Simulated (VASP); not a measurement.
# CoSi (P2_13) in VASP: a series of runs

Runs on CoSi. Level: PBE. Tasks: single point.

All numbers are computed with VASP 6.6.1; they aren't measurements. Logs are shortened: lines on timing, memory, paths and dates and some standing lists are left out, and cuts for length are marked.

### 1 The cell of the first run

It takes space group P2_13 (No. 198, cubic). The conventional cell has a = 4.371 Å, b = 4.371 Å, c = 4.371 Å, α = 90.00°, β = 90.00°, γ = 90.00°. Within 3.0 Å of Co (site symmetry 3) lie 7 Si at 2.29 to 2.39 Å and 6 Co at 2.69 Å. Si (site symmetry 3) has 7 Co at 2.29 to 2.39 Å and 6 Si at 2.70 Å within 3.0 Å.

### 2 Single point, PBE (10.44 Å³/atom)

File INCAR:

```
PREC = Accurate ; ENCUT = 520
EDIFF = 1E-6 ; ISMEAR = 0
SIGMA = 0.05 ; LREAL = False
LASPH = True ; NELM = 100
ALGO = Normal ; ISIF = 2
LWAVE = False ; LCHARG = True
GGA = PE ; LELF = True
LVHAR = True ; NBANDS = 36
```

File KPOINTS:

```
Automatic mesh
0
Gamma
  8 8 8
```

File POSCAR:

```
CoSi
1.0
    4.3709107862      0.0000000000      0.0000000000
    0.0000000000      4.3709107862      0.0000000000
    0.0000000000      0.0000000000      4.3709107862
Co Si
4 4
Direct
    0.1463860226      0.1463860226      0.1463860226
    0.3536139774      0.8536139774      0.6463860226
    0.6463860226      0.3536139774      0.8536139774
    0.8536139774      0.6463860226      0.3536139774
    0.8436851605      0.8436851605      0.8436851605
    0.6563148395      0.1563148395      0.3436851605
    0.3436851605      0.6563148395      0.1563148395
    0.1563148395      0.3436851605      0.6563148395
```

Potentials or basis: VASP PAW PBE potentials, release 64 (Co, Si).

Run with:

```console
$ cat potpaw_PBE.64/Co/POTCAR potpaw_PBE.64/Si/POTCAR > POTCAR
$ mpirun -np 1 vasp_std > vasp.out
```

OUTCAR:

```text
PREC = Accurate
   ENCUT = 520
   EDIFF = 1E-6
   ISMEAR = 0
   LREAL = False
   LASPH = True
   NELM = 100
   ISIF = 2
   GGA = PE

 ion  position               nearest neighbor table
   1  0.146  0.146  0.146-   5 2.29   6 2.31   7 2.31   8 2.31   7 2.39   8 2.39   6 2.39   3 2.69
                             4 2.69   2 2.69   2 2.69   4 2.69   3 2.69
   2  0.354  0.854  0.646-   6 2.29   5 2.31   7 2.31   8 2.31   7 2.39   8 2.39   5 2.39   1 2.69
                             1 2.69   3 2.69   3 2.69   4 2.69   4 2.69
   3  0.646  0.354  0.854-   7 2.29   6 2.31   5 2.31   8 2.31   8 2.39   6 2.39   5 2.39   1 2.69
                             4 2.69   2 2.69   2 2.69   4 2.69   1 2.69
   4  0.854  0.646  0.354-   8 2.29   6 2.31   7 2.31   5 2.31   6 2.39   5 2.39   7 2.39   1 2.69
                             3 2.69   2 2.69   1 2.69   2 2.69   3 2.69
   5  0.844  0.844  0.844-   1 2.29   2 2.31   3 2.31   4 2.31   3 2.39   4 2.39   2 2.39   6 2.70
                             8 2.70   6 2.70   8 2.70   7 2.70   7 2.70
   6  0.656  0.156  0.344-   2 2.29   1 2.31   3 2.31   4 2.31   3 2.39   4 2.39   1 2.39   5 2.70
                             5 2.70   7 2.70   7 2.70   8 2.70   8 2.70
   7  0.344  0.656  0.156-   3 2.29   2 2.31   1 2.31   4 2.31   4 2.39   2 2.39   1 2.39   6 2.70
                             8 2.70   8 2.70   6 2.70   5 2.70   5 2.70
   8  0.156  0.344  0.656-   4 2.29   2 2.31   3 2.31   1 2.31   2 2.39   1 2.39   3 2.39   5 2.70
                             7 2.70   5 2.70   7 2.70   6 2.70   6 2.70

  LATTYP: Found a simple cubic cell.
 ALAT       =     4.3709107862

  Lattice vectors:

 A1 = (   4.3709107862,   0.0000000000,   0.0000000000)
 A2 = (   0.0000000000,   4.3709107862,   0.0000000000)
 A3 = (   0.0000000000,   0.0000000000,   4.3709107862)

Analysis of symmetry for initial positions (statically):
=====================================================================
 Subroutine PRICEL returns:
 Original cell was already a primitive cell.

 Routine SETGRP: Setting up the symmetry group for a
 simple cubic supercell.

 Subroutine GETGRP returns: Found 12 space group operations
 (whereof  3 operations were pure point group operations)
 out of a pool of 48 trial point group operations.

The static configuration has the point symmetry C_3 .
 The point group associated with its full space group is T   .

Analysis of symmetry for dynamics (positions and initial velocities):
=====================================================================
 Subroutine PRICEL returns:
 Original cell was already a primitive cell.

 Routine SETGRP: Setting up the symmetry group for a
 simple cubic supercell.

 Subroutine GETGRP returns: Found 12 space group operations
 (whereof  3 operations were pure point group operations)
 out of a pool of 48 trial point group operations.

The dynamic configuration has the point symmetry C_3 .
 The point group associated with its full space group is T   .

 Subroutine INISYM returns: Found 12 space group operations
 (whereof  3 operations are pure point group operations),
 and found     1 'primitive' translations

----------------------------------------------------------------------------------------

                                     Primitive cell

  volume of cell :      83.5056

  direct lattice vectors                    reciprocal lattice vectors
     4.370910786  0.000000000  0.000000000     0.228785269  0.000000000  0.000000000
     0.000000000  4.370910786  0.000000000     0.000000000  0.228785269  0.000000000
     0.000000000  0.000000000  4.370910786     0.000000000  0.000000000  0.228785269

  length of vectors
     4.370910786  4.370910786  4.370910786     0.228785269  0.228785269  0.228785269

  position of ions in fractional coordinates (direct lattice)
     0.146386023  0.146386023  0.146386023
     0.353613977  0.853613977  0.646386023
     0.646386023  0.353613977  0.853613977
     0.853613977  0.646386023  0.353613977
     0.843685161  0.843685161  0.843685161
     0.656314839  0.156314839  0.343685161
     0.343685161  0.656314839  0.156314839
     0.156314839  0.343685161  0.656314839

  ion indices of the primitive-cell ions
   primitive index   ion index
                 1           1
                 2           2
                 3           3
                 4           4
                 5           5
                 6           6
                 7           7
                 8           8

----------------------------------------------------------------------------------------

 KPOINTS: Automatic mesh

Automatic generation of k-mesh.
 Grid dimensions read from file:
 generate k-points for:    8    8    8

 Generating k-lattice:

  Cartesian coordinates                     Fractional coordinates (reciprocal lattice)
     0.028598159  0.000000000  0.000000000     0.125000000  0.000000000  0.000000000
     0.000000000  0.028598159  0.000000000     0.000000000  0.125000000  0.000000000
     0.000000000  0.000000000  0.028598159     0.000000000  0.000000000  0.125000000

  Length of vectors
     0.028598159  0.028598159  0.028598159

  Shift w.r.t. Gamma in fractional coordinates (k-lattice)
     0.000000000  0.000000000  0.000000000

 Subroutine IBZKPT returns following result:
 ===========================================

 Found     45 irreducible k-points:

 Following reciprocal coordinates:
            Coordinates               Weight
  0.000000  0.000000  0.000000      1.000000
  0.125000  0.000000  0.000000      6.000000
  0.250000  0.000000  0.000000      6.000000
  0.375000  0.000000  0.000000      6.000000
  0.500000  0.000000  0.000000      3.000000
  0.125000  0.125000  0.000000     12.000000
[... 16 lines left out ...]
  0.250000  0.125000  0.125000     24.000000
  0.375000  0.125000  0.125000     24.000000
 [... further k-points ...]
   k-points           NKPTS =     45   k-points in BZ     NKDIM =     45   number of bands    NBANDS=     36
   number of dos      NEDOS =    301   number of ions     NIONS =      8
   total plane-waves  NPLWV =  46656
   dimension x,y,z NGX =    36 NGY =   36 NGZ =   36
   dimension x,y,z NGXF=    72 NGYF=   72 NGZF=   72
   ions per type =               4   4
   NGX,Y,Z   is equivalent  to a cutoff of  13.69, 13.69, 13.69 a.u.
   NGXF,Y,Z  is equivalent  to a cutoff of  27.38, 27.38, 27.38 a.u.
 SYSTEM =  unknown system
   PREC   = accura    normal or accurate (medium, high low for compatibility)
   ISTART =      0    job   : 0-new  1-cont  2-samecut
   ICHARG =      2    charge: 1-file 2-atom 10-const
   ISPIN  =      1    spin polarized calculation?
   LNONCOLLINEAR =      F non collinear calculations
   LSORBIT =      F    spin-orbit coupling
   LASPH  =      T    aspherical Exc in radial PAW
   ENCUT  =  520.0 eV  38.22 Ry    6.18 a.u.   8.13  8.13  8.13*2*pi/ulx,y,z
   NELM   =    100;   NELMIN=  2; NELMDL= -5     # of ELM steps
   EDIFF  = 0.1E-05   stopping-criterion for ELM
   LREAL  =      F    real-space projection
   EDIFFG = 0.1E-04   stopping-criterion for IOM
   NSW    =      0    number of steps for IOM
   IBRION =     -1    ionic relax: 0-MD 1-quasi-New 2-CG
   NFREE  =      0    steps in history (QN), initial steepest desc. (CG)
   ISIF   =      2    stress and relaxation
   ISYM   =      2    0-nonsym 1-usesym 2-fastsym
   POTIM  = 0.5000    time-step for ionic-motion
   TEBEG  =    0.0;   TEEND  =   0.0 temperature during run
   PSTRESS=    0.0 pullay stress
   NELECT =      52.0000    total number of electrons
   NUPDOWN=      -1.0000    fix difference up-down
   EMIN   =  10.00;   EMAX   =-10.00  energy-range for DOS
   EFERMI =   0.00;   METHOD = LEGACY
   ISMEAR =     0;   SIGMA  =   0.05  broadening in eV -4-tet -1-fermi 0-gaus
   EFERMI_NEDOS =   21; number of points for ismear=-14 and -15
   IALGO  =     38    algorithm
   IMIX   =      4    mixing-type and parameters
     AMIX     =   0.40;   BMIX     =  1.00
     AMIX_MAG =   1.60;   BMIX_MAG =  1.00
  volume/ion in A,a.u.               =      10.44        70.44
  Fermi-wavevector in a.u.,A,eV,Ry     =   1.397990  2.641818 26.590893  1.954375
  Thomas-Fermi vector in A             =   2.521192
   LORBIT       =      0    0 simple, 1 ext, 2 COOP (PROOUT), +10 PAW based schemes
   GGA     = PE    functional components
   LHFCALC =     F    Hartree Fock is set to
   AEXX    =    0.0000 exact exchange contribution
   IVDW    =     0    specifies the selected vdW correction
   LEPSILON=     F    determine dielectric tensor
   LRPA    =     F    only Hartree local field effects (RPA)
 non-spin polarized calculation
 Gauss-broadening in eV      SIGMA  =   0.05
  energy-cutoff  :      520.00
  volume of cell :       83.51
 maximum number of plane-waves:      2301
 NGX is ok and might be reduce to    36
   NGX = 17   NGY = 17   NGZ = 17

 number of electron      51.9999982 magnetization

 Free energy of the ion-electron system (eV)
  ---------------------------------------------------
  ext. energy  EPLUGINS =         0.00000000
  ---------------------------------------------------
  free energy    TOTEN  =       -54.64870894 eV

  energy without entropy =      -54.64663922  energy(sigma->0) =      -54.64767408

 E-fermi :  12.7388     XC(G=0): -13.0755

 val. band max:       12.7228628657   @ k =   0.1250   0.1250   0.1250
 cond. band min:      12.7393564758   @ k =   0.0000   0.0000   0.0000
 fundamental gap:      0.0164936102
 Fermi energy:        12.7387733681

 k-point     1 :       0.0000    0.0000    0.0000
  band No.  band energies     occupation
      1      -1.2731      2.00000
      2       4.3663      2.00000
      3       4.3663      2.00000
      4       4.3663      2.00000
      5       7.0713      2.00000
      6       7.0713      2.00000
[... 28 lines left out ...]
     35      16.4706      0.00000
     36      17.7246      0.00000
[... 866 lines left out ...]
      6       6.9264      2.00000
[... 28 lines left out ...]
     35      17.7373      0.00000
     36      18.6346      0.00000

 [... further k-points ...]

------------------------ aborting loop because EDIFF is reached ----------------------------------------

  FORCE on cell =-STRESS in cart. coord.  units (eV):
  Direction    XX          YY          ZZ          XY          YZ          ZX
  --------------------------------------------------------------------------------------
  -------------------------------------------------------------------------------------
  Total        5.0750891      5.0750891      5.0750891      0.0000000      0.0000000      0.0000000
  in kB       97.3729723     97.3729723     97.3729723      0.0000000      0.0000000      0.0000000
  external PRESSURE =      97.3729723 kB  Pullay stress =       0.0000000 kB

 VOLUME and BASIS-vectors are now :
 -----------------------------------------------------------------------------
  energy-cutoff  :      520.00
  volume of cell :       83.51
      direct lattice vectors                 reciprocal lattice vectors
     4.370910786  0.000000000  0.000000000     0.228785269  0.000000000  0.000000000
     0.000000000  4.370910786  0.000000000     0.000000000  0.228785269  0.000000000
     0.000000000  0.000000000  4.370910786     0.000000000  0.000000000  0.228785269

 POSITION                                       TOTAL-FORCE (eV/Angst)
 -----------------------------------------------------------------------------------
      0.63984      0.63984      0.63984        -0.000036     -0.000036     -0.000036
      1.54562      3.73107      2.82530         0.000036      0.000036     -0.000036
      2.82530      1.54562      3.73107        -0.000036      0.000036      0.000036
      3.73107      2.82530      1.54562         0.000036     -0.000036      0.000036
      3.68767      3.68767      3.68767         0.002480      0.002480      0.002480
      2.86869      0.68324      1.50222        -0.002480     -0.002480      0.002480
      1.50222      2.86869      0.68324         0.002480     -0.002480     -0.002480
      0.68324      1.50222      2.86869        -0.002480      0.002480     -0.002480
 -----------------------------------------------------------------------------------
    total drift:                                0.000000      0.000000      0.000000

  FREE ENERGIE OF THE ION-ELECTRON SYSTEM (eV)
  ---------------------------------------------------
  free  energy   TOTEN  =       -54.6487089417 eV

  energy  without entropy=      -54.6466392165  energy(sigma->0) =      -54.64767408
```

It took 3.7 min on 1 thread of Intel Xeon 8259CL, shared host; peak memory 0.27 GiB.

Results:

* Free energy: -54.6487 eV
* Pressure: 9.7 GPa
* Largest force: 0.004 eV/Å
* Band gap on the k mesh: zero (bands 26 and 27 overlap by 0.23 eV)

Forces in eV/Å, atoms in the order of the input:
```
Co   0.000  0.000  0.000
Co   0.000  0.000  0.000
Co   0.000  0.000  0.000
Co   0.000  0.000  0.000
Si   0.002  0.002  0.002
Si  -0.002 -0.002  0.002
Si   0.002 -0.002 -0.002
Si  -0.002  0.002 -0.002
```

Levels at points of the mesh, in eV from the Fermi level:
| k point | band 23 | band 24 | band 25 | band 26 | band 27 | band 28 | band 29 | band 30 |
| --- | --- | --- | --- | --- | --- | --- | --- | --- |
| (0.00, 0.00, 0.00) | -0.82 | -0.82 | 0.00 | 0.00 | 0.00 | 2.69 | 2.69 | 2.69 |
| (0.50, 0.00, 0.00) | -0.67 | -0.67 | -0.51 | -0.51 | 1.06 | 1.06 | 1.63 | 1.63 |
| (0.50, 0.50, 0.00) | -1.05 | -1.05 | -0.03 | -0.03 | 0.64 | 0.64 | 2.17 | 2.17 |
| (0.50, 0.50, 0.50) | -1.29 | -1.29 | -0.23 | -0.23 | -0.23 | -0.23 | 5.70 | 5.70 |

Caveat: the cell stands under pressure; the run has no spin polarisation. Spin polarisation is off, so any magnetic state and its effect on volume and gap are missing.

(Continued in part 2 of 2.)

The gap in the log of VASP goes by the Fermi energy; the results here count the filled bands.